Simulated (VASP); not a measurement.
# Rh in VASP: further runs, part 3 of 3

VASP 6.6.1. The steps go on from the part before.

## Step 5: Single point, PBEsol (uniaxial strain along a: -3.0 %, then relaxed in part)

The input, INCAR:

```
ALGO = Fast
EDIFF = 1E-6
ENCUT = 520
GGA = PS
ISIF = 2
ISMEAR = 0
LASPH = T
LCHARG = F
LREAL = F
LWAVE = F
NBANDS = 22
NELM = 60
PREC = Accurate
SIGMA = 0.1
```

The input, KPOINTS:

```
k-points
0
Gamma
  20 20 14
```

The input, POSCAR:

```
Rh
1.0
    1.8333012481      1.8333012481      0.0000000000
   -1.8938962745      1.8938962745      0.0000000000
    0.0000000000      0.0000000000      3.8287231986
Rh
2
Direct
    0.0000000000      0.0000000000      0.0000000000
    0.5000000000      0.5000000000      0.5000000000
```

Potentials or basis: VASP PAW PBE potentials, release 64 (Rh_pv).

Started as:

```
> cat potpaw_PBE.64/Rh_pv/POTCAR > POTCAR
> mpirun -np 1 vasp_std > vasp.out
```

OUTCAR:

```text
EDIFF = 1E-6
   ENCUT = 520
   GGA = PS
   ISIF = 2
   ISMEAR = 0
   LASPH = T
   LREAL = F
   NELM = 60
   PREC = Accurate

 ion  position               nearest neighbor table
   1  0.000  0.000  0.000-   2 2.67   2 2.67   2 2.67   2 2.67   2 2.67   2 2.67   2 2.67   2 2.67

   2  0.500  0.500  0.500-   1 2.67   1 2.67   1 2.67   1 2.67   1 2.67   1 2.67   1 2.67   1 2.67

  LATTYP: Found a simple orthorhombic cell.
 ALAT       =     2.5926794890
 B/A-ratio  =     1.0330524110
 C/A-ratio  =     1.4767437375

  Lattice vectors:

 A1 = (   1.8333012481,   1.8333012481,   0.0000000000)
 A2 = (  -1.8938962745,   1.8938962745,   0.0000000000)
 A3 = (   0.0000000000,   0.0000000000,   3.8287231986)

Analysis of symmetry for initial positions (statically):
=====================================================================
 Subroutine PRICEL returns following result:

  LATTYP: Found a body centered orthorhombic cell.
 ALAT       =     2.5926794890
 B/A-ratio  =     1.0330524110
 C/A-ratio  =     1.4767437375

  Lattice vectors:

 A1 = (   0.0302975132,  -1.8635987613,  -1.9143615993)
 A2 = (  -0.0302975132,   1.8635987613,  -1.9143615993)
 A3 = (   1.8635987613,  -0.0302975132,   1.9143615993)

   2 primitive cells build up your supercell.

 Routine SETGRP: Setting up the symmetry group for a
 simple orthorhombic supercell.

 Subroutine GETGRP returns: Found  8 space group operations
 (whereof  8 operations were pure point group operations)
 out of a pool of  8 trial point group operations.

The static configuration has the point symmetry D_2h.

Analysis of symmetry for dynamics (positions and initial velocities):
[... 133 lines left out ...]
   NUPDOWN=      -1.0000    fix difference up-down
   EMIN   =  10.00;   EMAX   =-10.00  energy-range for DOS
   EFERMI =   0.00;   METHOD = LEGACY
   ISMEAR =     0;   SIGMA  =   0.10  broadening in eV -4-tet -1-fermi 0-gaus
   EFERMI_NEDOS =   21; number of points for ismear=-14 and -15
   IALGO  =     68    algorithm
   IMIX   =      4    mixing-type and parameters
     AMIX     =   0.40;   BMIX     =  1.00
     AMIX_MAG =   1.60;   BMIX_MAG =  1.00
  volume/ion in A,a.u.               =      13.29        89.71
  Fermi-wavevector in a.u.,A,eV,Ry     =   1.704344  3.220743 39.522046  2.904788
  Thomas-Fermi vector in A             =   2.783765
   LORBIT       =      0    0 simple, 1 ext, 2 COOP (PROOUT), +10 PAW based schemes
   GGA     = PS    functional components
   LHFCALC =     F    Hartree Fock is set to
   AEXX    =    0.0000 exact exchange contribution
   IVDW    =     0    specifies the selected vdW correction
   LEPSILON=     F    determine dielectric tensor
   LRPA    =     F    only Hartree local field effects (RPA)
 non-spin polarized calculation
 RMM-DIIS sequential band-by-band and
 Gauss-broadening in eV      SIGMA  =   0.10
  energy-cutoff  :      520.00
  volume of cell :       26.59
 maximum number of plane-waves:       736
 NGX is ok and might be reduce to    20

 number of electron      30.0000009 magnetization

 Free energy of the ion-electron system (eV)
  ---------------------------------------------------
  ext. energy  EPLUGINS =         0.00000000
  ---------------------------------------------------
  free energy    TOTEN  =       -16.24425523 eV

  energy without entropy =      -16.23263362  energy(sigma->0) =      -16.23844443

 E-fermi :  12.3796     XC(G=0): -14.4350

 val. band max:       12.3788655449   @ k =   0.3500   0.1000   0.2857
 cond. band min:      12.3801140574   @ k =   0.4000   0.4500   0.1429
 fundamental gap:      0.0012485125
 Fermi energy:        12.3796065048

 k-point     1 :       0.0000    0.0000    0.0000
  band No.  band energies     occupation
      1     -34.7841      2.00000
      2     -34.3014      2.00000
      3     -34.2525      2.00000
      4     -34.0171      2.00000
      5     -34.0098      2.00000
      6     -33.9893      2.00000
[... 589 lines left out ...]
     21      27.0202      0.00000
     22      28.7771      0.00000

 [... further k-points ...]

------------------------ aborting loop because EDIFF is reached ----------------------------------------

  FORCE on cell =-STRESS in cart. coord.  units (eV):
  Direction    XX          YY          ZZ          XY          YZ          ZX
  --------------------------------------------------------------------------------------
  -------------------------------------------------------------------------------------
  Total        1.2852713      1.2852713     -0.0217816      1.3083319      0.0000000      0.0000000
  in kB       77.4517784     77.4517784     -1.3125843     78.8414339      0.0000000      0.0000000
  external PRESSURE =      51.1969908 kB  Pullay stress =       0.0000000 kB

 VOLUME and BASIS-vectors are now :
 -----------------------------------------------------------------------------
  energy-cutoff  :      520.00
  volume of cell :       26.59
      direct lattice vectors                 reciprocal lattice vectors
     1.833301248  1.833301248  0.000000000     0.272732046  0.272732046  0.000000000
    -1.893896275  1.893896275  0.000000000    -0.264006011  0.264006011  0.000000000
     0.000000000  0.000000000  3.828723199     0.000000000  0.000000000  0.261183676

 POSITION                                       TOTAL-FORCE (eV/Angst)
 -----------------------------------------------------------------------------------
      0.00000      0.00000      0.00000         0.000000     -0.000000     -0.000000
     -0.03030      1.86360      1.91436        -0.000000      0.000000      0.000000
 -----------------------------------------------------------------------------------
    total drift:                               -0.000000      0.000000      0.000000

  FREE ENERGIE OF THE ION-ELECTRON SYSTEM (eV)
  ---------------------------------------------------
  free  energy   TOTEN  =       -16.2442552312 eV

  energy  without entropy=      -16.2326336239  energy(sigma->0) =      -16.23844443
```

OSZICAR:

```text
N       E                     dE             d eps       ncg     rms          rms(c)
DAV:   1     0.325659312728E+03    0.32566E+03   -0.18302E+04 42662   0.157E+03
DAV:   2    -0.100891328486E+02   -0.33575E+03   -0.32383E+03 44338   0.475E+02
DAV:   3    -0.174390883117E+02   -0.73500E+01   -0.73086E+01 50296   0.789E+01
DAV:   4    -0.174911586725E+02   -0.52070E-01   -0.52065E-01 46978   0.673E+00
DAV:   5    -0.174920527892E+02   -0.89412E-03   -0.89411E-03 50346   0.889E-01    0.170E+01
RMM:   6    -0.162982154510E+02    0.11938E+01   -0.25686E+00 43711   0.136E+01    0.562E+00
RMM:   7    -0.162532764407E+02    0.44939E-01   -0.14312E-01 44580   0.304E+00    0.225E+00
RMM:   8    -0.162462259005E+02    0.70505E-02   -0.32508E-02 46262   0.179E+00    0.598E-01
RMM:   9    -0.162442321153E+02    0.19938E-02   -0.42971E-03 50021   0.622E-01    0.362E-02
RMM:  10    -0.162442556809E+02   -0.23566E-04   -0.42292E-04 50309   0.215E-01    0.239E-02
RMM:  11    -0.162442585519E+02   -0.28710E-05   -0.42611E-05 52043   0.722E-02    0.138E-02
RMM:  12    -0.162442543859E+02    0.41659E-05   -0.14848E-05 50970   0.397E-02    0.368E-03
RMM:  13    -0.162442552312E+02   -0.84529E-06   -0.43512E-06 41495   0.214E-02
   1 F= -.16244255E+02 E0= -.16238444E+02  d E =-.116216E-01
```

It took 2.6 min on 1 thread of Intel Xeon 6975P-C (Granite Rapids), shared host; peak memory 0.49 GiB.

Results:

```yaml
Free_energy: -16.2443 eV
Pressure: 5.1 GPa
Band_gap_on_the_k_mesh: zero (bands 15 and 16 overlap by 2.68 eV)
```

Caveat: the cell differs from its parent crystal (uniaxial strain along a: -3.0 %, then relaxed in part); the stress differs along the axes, from -0 to 8 GPa; the PAW data sets were made with another functional, which shifts forces and pressure a little.

## Step 6: Single point, PBEsol (uniaxial strain along a: -3.0 %)

The input, INCAR:

```
PREC = Accurate
ENCUT = 520
EDIFF = 1E-6
ISMEAR = 0
SIGMA = 0.1
LREAL = F
LASPH = T
NELM = 100
ALGO = Fast
ISIF = 2
LWAVE = F
LCHARG = F
GGA = PS
NBANDS = 22
```

The input, KPOINTS:

```
Automatic mesh
0
Gamma
  20 20 14
```

The input, POSCAR:

```
Rh
1.0
    1.8333012481      1.8333012481      0.0000000000
   -1.9041762964      1.9041762964      0.0000000000
    0.0000000000      0.0000000000      3.8083525928
Rh
2
Direct
    0.0000000000      0.0000000000      0.0000000000
    0.5000000000      0.5000000000      0.5000000000
```

Potentials or basis: VASP PAW PBE potentials, release 64 (Rh_pv).

Started as:

```
> cat potpaw_PBE.64/Rh_pv/POTCAR > POTCAR
> mpirun -np 1 vasp_std > vasp.out
```

Wall time 2.7 min (1 thread of Intel Xeon 6975P-C (Granite Rapids), shared host); peak memory 0.49 GiB.

It converged, with:

```yaml
Free_energy: -16.2428 eV
Pressure: 5.2 GPa
Band_gap_on_the_k_mesh: zero (bands 15 and 16 overlap by 2.65 eV)
```

Stress tensor (GPa, compression positive):
```
7.09 8.99 0.00
8.99 7.09 0.00
0.00 0.00 1.28
```

Levels at points of the mesh, in eV from the Fermi level:
| k point | band 11 | band 12 | band 13 | band 14 | band 15 | band 16 | band 17 | band 18 | band 19 | band 20 |
| --- | --- | --- | --- | --- | --- | --- | --- | --- | --- | --- |
| (0.00, 0.00, 0.00) | -3.42 | -2.93 | -1.14 | -0.88 | 0.62 | 1.04 | 1.06 | 2.96 | 12.31 | 12.95 |
| (0.50, 0.00, 0.00) | -3.51 | -3.51 | -2.23 | -2.23 | -1.21 | -1.21 | 3.64 | 3.64 | 13.53 | 13.53 |
| (0.00, 0.50, 0.00) | -3.76 | -3.76 | -1.70 | -1.70 | -0.99 | -0.99 | 2.94 | 2.94 | 13.14 | 13.14 |
| (0.50, 0.50, 0.00) | 0.55 | 0.55 | 0.96 | 0.96 | 1.20 | 1.20 | 3.38 | 3.38 | 12.87 | 12.87 |
| (0.00, 0.00, 0.50) | -2.18 | -2.18 | -1.65 | -1.65 | -1.32 | -1.32 | -0.17 | -0.17 | 18.45 | 18.45 |
| (0.50, 0.00, 0.50) | -3.25 | -3.25 | 0.49 | 0.49 | 0.82 | 0.82 | 0.83 | 0.83 | 9.26 | 9.26 |
| (0.00, 0.50, 0.50) | -2.96 | -2.96 | 0.42 | 0.42 | 0.52 | 0.52 | 0.65 | 0.65 | 8.66 | 8.66 |
| (0.50, 0.50, 0.50) | -3.86 | -3.86 | -1.30 | -1.30 | 1.16 | 1.16 | 9.80 | 9.80 | 9.86 | 9.86 |

Caveat: the cell differs from its parent crystal (uniaxial strain along a: -3.0 %); the stress differs along the axes, from 1 to 7 GPa; the PAW data sets were made with another functional, which shifts forces and pressure a little.

## Step 7: The runs side by side

```tsv
cell	further INCAR settings	gap on the mesh (eV)	pressure (GPa)
a = 2.700, b = 2.700, c = 3.757 Å, 2 atoms	ALGO = Fast; EDIFF = 1e-06; NBANDS = 22	none	-4.0
a = 2.726, b = 2.726, c = 3.714 Å, 2 atoms	ALGO = Fast; EDIFF = 1e-07; NBANDS = 22	none	-6.0
a = 2.673, b = 2.673, c = 3.780 Å, 2 atoms	ALGO = Fast; EDIFF = 1e-06; NBANDS = 22	none	-0.1
a = 2.593, b = 2.678, c = 3.829 Å, 2 atoms	ALGO = Fast; EDIFF = 1e-06; NBANDS = 22	none	5.1
a = 2.593, b = 2.693, c = 3.808 Å, 2 atoms	ALGO = Fast; EDIFF = 1e-06; NBANDS = 22	none	5.2
```

Alike in all rows: task single point; level PBEsol; potentials or basis VASP PAW PBE potentials, release 64 (Rh_pv); no spin polarisation; k mesh 20 × 20 × 14; cutoff (eV) 520; smearing gaussian 0.1 eV.

Caveats: the PAW data sets were made with another functional, which shifts forces and pressure a little; the cell stands under tension (at least some runs); the stress differs along the axes, from -9 to -0 GPa (at least some runs); the stress differs along the axes, from -0 to 8 GPa (at least some runs); the stress differs along the axes, from 1 to 7 GPa (at least some runs).

Absolute energies hang on the potentials; compare differences alone.
